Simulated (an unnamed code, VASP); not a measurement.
# One calculation of GaAs, two programs

INCAR

```
ALGO = Normal ; EDIFF = 1E-6
ENCUT = 500 ; GGA = PE
GGA_COMPAT = F ; ISIF = 2
ISMEAR = 0 ; LASPH = T
LCHARG = F ; LREAL = F
LWAVE = F ; NBANDS = 16
NELM = 120 ; PREC = Accurate
SIGMA = 0.01
```

File KPOINTS:

```
k-points
0
Gamma
  10 10 10
```

File POSCAR:

```
GaAs
1.0
    0.0000000000      2.7691166704      2.9579686145
    2.7691166704      0.0000000000      2.9579686145
    2.7691166704      2.7691166704      0.0000000000
Ga As
1 1
Direct
    0.0000000000      0.0000000000      0.0000000000
    0.2500000000      0.2500000000      0.2500000000
```

Input for the unnamed code:

```yaml
crystal:
  lattice:
    - [0.0, 2.7691166704, 2.9579686145]
    - [2.7691166704, 0.0, 2.9579686145]
    - [2.7691166704, 2.7691166704, 0.0]
  atoms:
    - { symbol: Ga, position: [0.0, 0.0, 0.0] }
    - { symbol: As, position: [0.25, 0.25, 0.25] }
basis:
  ecutwfc: 420
kpoints:
  mp_grid: { grid: [10, 10, 10] }
  band_path:
    path:
      - [0.0, 0.0, 0.0]
      - [0.0, 0.0, 0.0]
      - [0.0, 0.0, 0.0]
      - [0.0, 0.0, 0.0]
      - [0.0, 0.0, 0.0]
      - [0.0, 0.0, 0.0]
      - [0.0, 0.0, 0.0]
      - [0.0, 0.0, 0.0]
      - [0.0, 0.0, 0.0]
      - [0.0, 0.0, 0.0]
      - [0.0, 0.0, 0.0]
      - [0.0, 0.0, 0.0]
      - [0.0, 0.0, 0.0]
      - [0.0, 0.0, 0.0]
      - [0.0, 0.0, 0.0]
      - [0.0, 0.0, 0.0]
      - [0.0, 0.0, 0.0]
      - [0.0, 0.0, 0.0]
      - [0.0, 0.0, 0.0]
      - [0.0, 0.0, 0.0]
      - [0.0, 0.0, 0.0]
      - [0.0, 0.0, 0.0]
      - [0.0, 0.0, 0.0]
      - [0.0, 0.0, 0.0]
      - [0.0, 0.0, 0.0]
      - [0.0, 0.0, 0.0]
      - [0.3, 0.3, 0.0]
      - [0.3166666667, 0.3166666667, 0.0]
      - [0.3333333333, 0.3333333333, 0.0]
      - [0.35, 0.35, 0.0]
      - [0.3666666667, 0.3666666667, 0.0]
      - [0.3833333333, 0.3833333333, 0.0]
      - [0.4, 0.4, 0.0]
      - [0.4166666667, 0.4166666667, 0.0]
      - [0.4333333333, 0.4333333333, 0.0]
      - [0.45, 0.45, 0.0]
      - [0.4666666667, 0.4666666667, 0.0]
      - [0.4833333333, 0.4833333333, 0.0]
      - [0.5, 0.5, 0.0]
      - [0.0, 0.3, 0.3]
      - [0.0, 0.3166666667, 0.3166666667]
      - [0.0, 0.3333333333, 0.3333333333]
      - [0.0, 0.35, 0.35]
      - [0.0, 0.3666666667, 0.3666666667]
      - [0.0, 0.3833333333, 0.3833333333]
      - [0.0, 0.4, 0.4]
      - [0.0, 0.4166666667, 0.4166666667]
      - [0.0, 0.4333333333, 0.4333333333]
      - [0.0, 0.45, 0.45]
      - [0.0, 0.4666666667, 0.4666666667]
      - [0.0, 0.4833333333, 0.4833333333]
      - [0.0, 0.5, 0.5]
      - [0.5, 0.5, 0.5]
      - [0.5, 0.5, 0.5]
      - [0.5, 0.5, 0.5]
      - [0.5, 0.5, 0.5]
      - [0.5, 0.5, 0.5]
      - [0.5, 0.5, 0.5]
      - [0.5, 0.5, 0.5]
      - [0.5, 0.5, 0.5]
      - [0.5, 0.5, 0.5]
      - [0.5, 0.5, 0.5]
      - [0.5, 0.5, 0.5]
      - [0.5, 0.5, 0.5]
      - [0.5, 0.5, 0.5]
      - [0.0, 0.0, 0.5]
      - [0.0, 0.0, 0.5]
      - [0.0, 0.0, 0.5]
      - [0.0, 0.0, 0.5]
      - [0.0, 0.0, 0.5]
      - [0.0, 0.0, 0.5]
      - [0.0, 0.0, 0.5]
      - [0.0, 0.0, 0.5]
      - [0.0, 0.0, 0.5]
      - [0.0, 0.0, 0.5]
      - [0.0, 0.0, 0.5]
      - [0.0, 0.0, 0.5]
      - [0.0, 0.0, 0.5]
    npoints: 1
hamiltonian:
  xc: pbe
scf:
  occupations: { method: fixed }
  n_extra_bands: 5
output:
  eigenvalues: true
```

Alike in both runs: task single point; functional PBE; k mesh 10 × 10 × 10; no spin polarisation.

|  | VASP | unnamed code |
| --- | --- | --- |
| version | VASP 6.6.1 | unnamed code |
| potentials or method | VASP PAW PBE potentials, release 64 (Ga_d, As) | scalar-relativistic, plane waves, PAW |
| plane-wave cutoff (eV) | 500 | 420 |
| occupations | gaussian, width 0.01 eV | fixed |
| valence electrons in the cell | 18 | 28 |

```tsv
	VASP	unnamed code	unnamed code less VASP
gap on the k mesh at the Fermi level (eV)	0.31	0.31	-0.004
least direct gap on the mesh (eV)	0.31	0.31	-0.004
```

VASP's potentials hold 18 valence electrons a cell and the unnamed code's 28, so a difference there can come from the potentials and not from the codes.

How long it took:

- unnamed code: 2 s of wall time on 4 threads of an Intel Xeon 6975P-C (Granite Rapids), started by `dft run input.yaml --threads 4 --pin off --max-ram 8192MiB --backend cpu --events-out ev --progress --plain --runs-dir out`.

Each run was timed once on a host shared with other jobs, which can slow it. A run may also have computed things that aren't shown. The unnamed code was a development build.
